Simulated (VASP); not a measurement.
# Si7Mo (Fm-3m) in VASP: single point with PBE

Aim: the single point of Si7Mo with PBE.

All numbers are computed with VASP 6.6.1; they aren't measurements. Logs are shortened: lines on timing, memory, paths and dates and some standing lists are left out, and cuts for length are marked.

## (1) The cell of the first run

The structure is cubic, space group Fm-3m (No. 225). The conventional cell has a = 9.316 Å, b = 9.316 Å, c = 9.316 Å, α = 90.00°, β = 90.00°, γ = 90.00°. Si (site symmetry 4mm) has 1 Si at 2.27 Å and 1 Mo at 2.39 Å within 3.0 Å. Si (site symmetry m-3m) has 6 Si at 2.27 Å within 3.0 Å. Mo (site symmetry m-3m) has 6 Si at 2.39 Å within 3.2 Å.

The cell was generated, and may not be a known phase.

## (2) Single point, PBE

The input, INCAR:

```
SYSTEM = Si7Mo
ALGO = Normal
EDIFF = 1E-6
ENCUT = 500
GGA = PE
GGA_COMPAT = .FALSE.
ISIF = 2
ISMEAR = 0
LASPH = .TRUE.
LCHARG = .FALSE.
LREAL = .FALSE.
LWAVE = .FALSE.
NBANDS = 31
NELM = 120
PREC = Accurate
SIGMA = 0.2
```

The input, KPOINTS:

```
k-points
0
G
  4 4 4
  0 0 0
```

The input, POSCAR:

```
Si7Mo
1.0
    0.0000000000      4.6579773814      4.6579773814
    4.6579773814      0.0000000000      4.6579773814
    4.6579773814      4.6579773814      0.0000000000
Si Mo
7 1
Direct
    0.2561263202      0.7438736798      0.7438736798
    0.7438736798      0.2561263202      0.2561263202
    0.7438736798      0.2561263202      0.7438736798
    0.2561263202      0.7438736798      0.2561263202
    0.7438736798      0.7438736798      0.2561263202
    0.2561263202      0.2561263202      0.7438736798
    0.5000000000      0.5000000000      0.5000000000
    0.0000000000      0.0000000000      0.0000000000
```

Potentials or basis: VASP PAW PBE potentials, release 64 (Si, Mo_sv).

On the command line:

```console
$ cat potpaw_PBE.64/Si/POTCAR potpaw_PBE.64/Mo_sv/POTCAR > POTCAR
$ mpirun -np 1 vasp_std > vasp.out
```

OUTCAR:

```text
SYSTEM = Si7Mo
   EDIFF = 1E-6
   ENCUT = 500
   GGA = PE
   ISIF = 2
   ISMEAR = 0
   LASPH = .TRUE.
   LREAL = .FALSE.
   NELM = 120
   PREC = Accurate

 ion  position               nearest neighbor table
   1  0.256  0.744  0.744-   7 2.27   8 2.39
   2  0.744  0.256  0.256-   7 2.27   8 2.39
   3  0.744  0.256  0.744-   7 2.27   8 2.39
   4  0.256  0.744  0.256-   7 2.27   8 2.39
   5  0.744  0.744  0.256-   7 2.27   8 2.39
   6  0.256  0.256  0.744-   7 2.27   8 2.39
   7  0.500  0.500  0.500-   1 2.27   2 2.27   3 2.27   4 2.27   5 2.27   6 2.27
   8  0.000  0.000  0.000-   1 2.39   2 2.39   3 2.39   4 2.39   5 2.39   6 2.39

  LATTYP: Found a face centered cubic cell.
 ALAT       =     9.3159547628

  Lattice vectors:

 A1 = (   0.0000000000,   4.6579773814,   4.6579773814)
 A2 = (   4.6579773814,   0.0000000000,   4.6579773814)
 A3 = (   4.6579773814,   4.6579773814,   0.0000000000)

Analysis of symmetry for initial positions (statically):
=====================================================================
 Subroutine PRICEL returns:
 Original cell was already a primitive cell.

 Routine SETGRP: Setting up the symmetry group for a
 face centered cubic supercell.

 Subroutine GETGRP returns: Found 48 space group operations
 (whereof 48 operations were pure point group operations)
 out of a pool of 48 trial point group operations.

The static configuration has the point symmetry O_h .

Analysis of symmetry for dynamics (positions and initial velocities):
=====================================================================
 Subroutine PRICEL returns:
 Original cell was already a primitive cell.

 Routine SETGRP: Setting up the symmetry group for a
 face centered cubic supercell.

 Subroutine GETGRP returns: Found 48 space group operations
 (whereof 48 operations were pure point group operations)
 out of a pool of 48 trial point group operations.

The dynamic configuration has the point symmetry O_h .

 Subroutine INISYM returns: Found 48 space group operations
 (whereof 48 operations are pure point group operations),
 and found     1 'primitive' translations

----------------------------------------------------------------------------------------

                                     Primitive cell

  volume of cell :     202.1260

  direct lattice vectors                    reciprocal lattice vectors
     0.000000000  4.657977381  4.657977381    -0.107342728  0.107342728  0.107342728
     4.657977381  0.000000000  4.657977381     0.107342728 -0.107342728  0.107342728
     4.657977381  4.657977381  0.000000000     0.107342728  0.107342728 -0.107342728

  length of vectors
     6.587374786  6.587374786  6.587374786     0.185923059  0.185923059  0.185923059

  position of ions in fractional coordinates (direct lattice)
     0.256126320  0.743873680  0.743873680
     0.743873680  0.256126320  0.256126320
     0.743873680  0.256126320  0.743873680
     0.256126320  0.743873680  0.256126320
     0.743873680  0.743873680  0.256126320
     0.256126320  0.256126320  0.743873680
     0.500000000  0.500000000  0.500000000
     0.000000000  0.000000000  0.000000000

  ion indices of the primitive-cell ions
   primitive index   ion index
                 1           1
                 2           2
                 3           3
                 4           4
                 5           5
                 6           6
                 7           7
                 8           8

----------------------------------------------------------------------------------------

 KPOINTS: k-points

Automatic generation of k-mesh.
 Grid dimensions read from file:
 generate k-points for:    4    4    4

 Generating k-lattice:

  Cartesian coordinates                     Fractional coordinates (reciprocal lattice)
    -0.026835682  0.026835682  0.026835682     0.250000000  0.000000000  0.000000000
     0.026835682 -0.026835682  0.026835682     0.000000000  0.250000000  0.000000000
     0.026835682  0.026835682 -0.026835682     0.000000000  0.000000000  0.250000000

  Length of vectors
     0.046480765  0.046480765  0.046480765

  Shift w.r.t. Gamma in fractional coordinates (k-lattice)
     0.000000000  0.000000000  0.000000000

 Subroutine IBZKPT returns following result:
 ===========================================

 Found      8 irreducible k-points:

 Following reciprocal coordinates:
            Coordinates               Weight
  0.000000  0.000000  0.000000      1.000000
  0.250000  0.000000  0.000000      8.000000
  0.500000  0.000000  0.000000      4.000000
  0.250000  0.250000  0.000000      6.000000
  0.500000  0.250000  0.000000     24.000000
 -0.250000  0.250000  0.000000     12.000000
  0.500000  0.500000  0.000000      3.000000
 -0.250000  0.500000  0.250000      6.000000
   k-points           NKPTS =      8   k-points in BZ     NKDIM =      8   number of bands    NBANDS=     31
   number of dos      NEDOS =    301   number of ions     NIONS =      8
   total plane-waves  NPLWV = 110592
   dimension x,y,z NGX =    48 NGY =   48 NGZ =   48
   dimension x,y,z NGXF=    96 NGYF=   96 NGZF=   96
   ions per type =               7   1
   NGX,Y,Z   is equivalent  to a cutoff of  12.11, 12.11, 12.11 a.u.
   NGXF,Y,Z  is equivalent  to a cutoff of  24.23, 24.23, 24.23 a.u.
 SYSTEM =  Si7Mo
   PREC   = accura    normal or accurate (medium, high low for compatibility)
   ISTART =      0    job   : 0-new  1-cont  2-samecut
   ICHARG =      2    charge: 1-file 2-atom 10-const
   ISPIN  =      1    spin polarized calculation?
   LNONCOLLINEAR =      F non collinear calculations
   LSORBIT =      F    spin-orbit coupling
   LASPH  =      T    aspherical Exc in radial PAW
   ENCUT  =  500.0 eV  36.75 Ry    6.06 a.u.  12.01 12.01 12.01*2*pi/ulx,y,z
   NELM   =    120;   NELMIN=  2; NELMDL= -5     # of ELM steps
   EDIFF  = 0.1E-05   stopping-criterion for ELM
   LREAL  =      F    real-space projection
   EDIFFG = 0.1E-04   stopping-criterion for IOM
   NSW    =      0    number of steps for IOM
   IBRION =     -1    ionic relax: 0-MD 1-quasi-New 2-CG
   NFREE  =      0    steps in history (QN), initial steepest desc. (CG)
   ISIF   =      2    stress and relaxation
   ISYM   =      2    0-nonsym 1-usesym 2-fastsym
   POTIM  = 0.5000    time-step for ionic-motion
   TEBEG  =    0.0;   TEEND  =   0.0 temperature during run
   PSTRESS=    0.0 pullay stress
   NELECT =      42.0000    total number of electrons
   NUPDOWN=      -1.0000    fix difference up-down
   EMIN   =  10.00;   EMAX   =-10.00  energy-range for DOS
   EFERMI =   0.00;   METHOD = LEGACY
   ISMEAR =     0;   SIGMA  =   0.20  broadening in eV -4-tet -1-fermi 0-gaus
   EFERMI_NEDOS =   21; number of points for ismear=-14 and -15
   IALGO  =     38    algorithm
   IMIX   =      4    mixing-type and parameters
     AMIX     =   0.40;   BMIX     =  1.00
     AMIX_MAG =   1.60;   BMIX_MAG =  1.00
  volume/ion in A,a.u.               =      25.27       170.50
  Fermi-wavevector in a.u.,A,eV,Ry     =   0.969655  1.832382 12.792616  0.940231
  Thomas-Fermi vector in A             =   2.099725
   LORBIT       =      0    0 simple, 1 ext, 2 COOP (PROOUT), +10 PAW based schemes
   GGA     = PE    functional components
   LHFCALC =     F    Hartree Fock is set to
   AEXX    =    0.0000 exact exchange contribution
   IVDW    =     0    specifies the selected vdW correction
   LEPSILON=     F    determine dielectric tensor
   LRPA    =     F    only Hartree local field effects (RPA)
 non-spin polarized calculation
 Gauss-broadening in eV      SIGMA  =   0.20
  energy-cutoff  :      500.00
  volume of cell :      202.13
 maximum number of plane-waves:      5133
   NGX = 25   NGY = 25   NGZ = 25

 number of electron      42.0000001 magnetization

 Free energy of the ion-electron system (eV)
  ---------------------------------------------------
  ext. energy  EPLUGINS =         0.00000000
  ---------------------------------------------------
  free energy    TOTEN  =       -41.03795025 eV

  energy without entropy =      -40.90975574  energy(sigma->0) =      -40.97385300

 E-fermi :   3.9014     XC(G=0):  -8.5747

 val. band max:        3.8565725932   @ k =   0.2500   0.0000   0.0000
 cond. band min:       3.9992259077   @ k =   0.5000   0.2500   0.0000
 fundamental gap:      0.1426533145
 Fermi energy:         3.9014359754

 k-point     1 :       0.0000    0.0000    0.0000
  band No.  band energies     occupation
      1     -56.2015      2.00000
      2     -30.4417      2.00000
      3     -30.4417      2.00000
      4     -30.4417      2.00000
      5      -7.6493      2.00000
      6      -3.4947      2.00000
[... 23 lines left out ...]
     30       6.9503      0.00000
     31       8.9202      0.00000

 k-point     2 :       0.2500    0.0000    0.0000
  band No.  band energies     occupation
      1     -56.2015      2.00000
      2     -30.4417      2.00000
      3     -30.4417      2.00000
      4     -30.4417      2.00000
      5      -7.5445      2.00000
      6      -4.3687      2.00000
[... 23 lines left out ...]
     30       7.6720      0.00000
     31       7.8840      0.00000

 k-point     3 :       0.5000    0.0000    0.0000
  band No.  band energies     occupation
      1     -56.2015      2.00000
      2     -30.4417      2.00000
      3     -30.4417      2.00000
      4     -30.4417      2.00000
      5      -7.4212      2.00000
      6      -4.8522      2.00000
[... 23 lines left out ...]
     30       7.6115      0.00000
     31       7.6192      0.00000

 k-point     4 :       0.2500    0.2500    0.0000
  band No.  band energies     occupation
      1     -56.2015      2.00000
      2     -30.4417      2.00000
      3     -30.4417      2.00000
      4     -30.4417      2.00000
      5      -7.5220      2.00000
      6      -4.2633      2.00000
[... 23 lines left out ...]
     30       7.5239      0.00000
     31       7.6334      0.00000

 k-point     5 :       0.5000    0.2500    0.0000
  band No.  band energies     occupation
      1     -56.2015      2.00000
      2     -30.4417      2.00000
      3     -30.4417      2.00000
      4     -30.4417      2.00000
      5      -7.4151      2.00000
      6      -4.5818      2.00000
[... 23 lines left out ...]
     30       7.5879      0.00000
     31       7.6129      0.00000

 k-point     6 :      -0.2500    0.2500    0.0000
  band No.  band energies     occupation
      1     -56.2015      2.00000
      2     -30.4417      2.00000
      3     -30.4417      2.00000
      4     -30.4417      2.00000
      5      -7.4405      2.00000
      6      -4.6305      2.00000
[... 23 lines left out ...]
     30       7.4489      0.00000
     31       7.4594      0.00000

 k-point     7 :       0.5000    0.5000    0.0000
  band No.  band energies     occupation
      1     -56.2015      2.00000
      2     -30.4417      2.00000
      3     -30.4417      2.00000
      4     -30.4417      2.00000
      5      -7.4079      2.00000
      6      -4.0142      2.00000
[... 23 lines left out ...]
     30       8.0000      0.00000
     31       8.0000      0.00000

 k-point     8 :      -0.2500    0.5000    0.2500
  band No.  band energies     occupation
      1     -56.2015      2.00000
      2     -30.4417      2.00000
      3     -30.4417      2.00000
      4     -30.4417      2.00000
      5      -7.3895      2.00000
      6      -4.4418      2.00000
[... 23 lines left out ...]
     30       7.5321      0.00000
     31       7.5489      0.00000

------------------------ aborting loop because EDIFF is reached ----------------------------------------

  FORCE on cell =-STRESS in cart. coord.  units (eV):
  Direction    XX          YY          ZZ          XY          YZ          ZX
  --------------------------------------------------------------------------------------
  -------------------------------------------------------------------------------------
  Total        0.9563133      0.9563133      0.9563133      0.0000000      0.0000000      0.0000000
  in kB        7.5803391      7.5803391      7.5803391      0.0000000      0.0000000      0.0000000
  external PRESSURE =       7.5803391 kB  Pullay stress =       0.0000000 kB

 VOLUME and BASIS-vectors are now :
 -----------------------------------------------------------------------------
  energy-cutoff  :      500.00
  volume of cell :      202.13
      direct lattice vectors                 reciprocal lattice vectors
     0.000000000  4.657977381  4.657977381    -0.107342728  0.107342728  0.107342728
     4.657977381  0.000000000  4.657977381     0.107342728 -0.107342728  0.107342728
     4.657977381  4.657977381  0.000000000     0.107342728  0.107342728 -0.107342728

 POSITION                                       TOTAL-FORCE (eV/Angst)
 -----------------------------------------------------------------------------------
      6.92989      4.65798      4.65798        -0.054622      0.000000      0.000000
      2.38606      4.65798      4.65798         0.054622      0.000000      0.000000
      4.65798      6.92989      4.65798         0.000000     -0.054622      0.000000
      4.65798      2.38606      4.65798         0.000000      0.054622      0.000000
      4.65798      4.65798      6.92989         0.000000      0.000000     -0.054622
      4.65798      4.65798      2.38606         0.000000      0.000000      0.054622
      4.65798      4.65798      4.65798         0.000000      0.000000      0.000000
      0.00000      0.00000      0.00000         0.000000      0.000000     -0.000000
 -----------------------------------------------------------------------------------
    total drift:                               -0.000000      0.000000     -0.000000

  FREE ENERGIE OF THE ION-ELECTRON SYSTEM (eV)
  ---------------------------------------------------
  free  energy   TOTEN  =       -41.0379502533 eV

  energy  without entropy=      -40.9097557447  energy(sigma->0) =      -40.97385300
```

Run time: 68 s. Hardware: 1 thread of Intel Xeon 8481C, shared host; peak memory 0.34 GiB.

Results:

```
Free energy            : -41.0380 eV
Pressure               : 0.8 GPa
Largest force          : 0.055 eV/Å
Band gap on the k mesh : zero (bands 21 and 22 overlap by 0.78 eV)
```

Forces in eV/Å, atoms in the order of the input:
```
Si  -0.055  0.000  0.000
Si   0.055  0.000  0.000
Si   0.000 -0.055  0.000
Si   0.000  0.055  0.000
Si   0.000  0.000 -0.055
Si   0.000  0.000  0.055
Si   0.000  0.000  0.000
Mo   0.000  0.000  0.000
```

The gap in the log of VASP goes by the Fermi energy; the results here count the filled bands.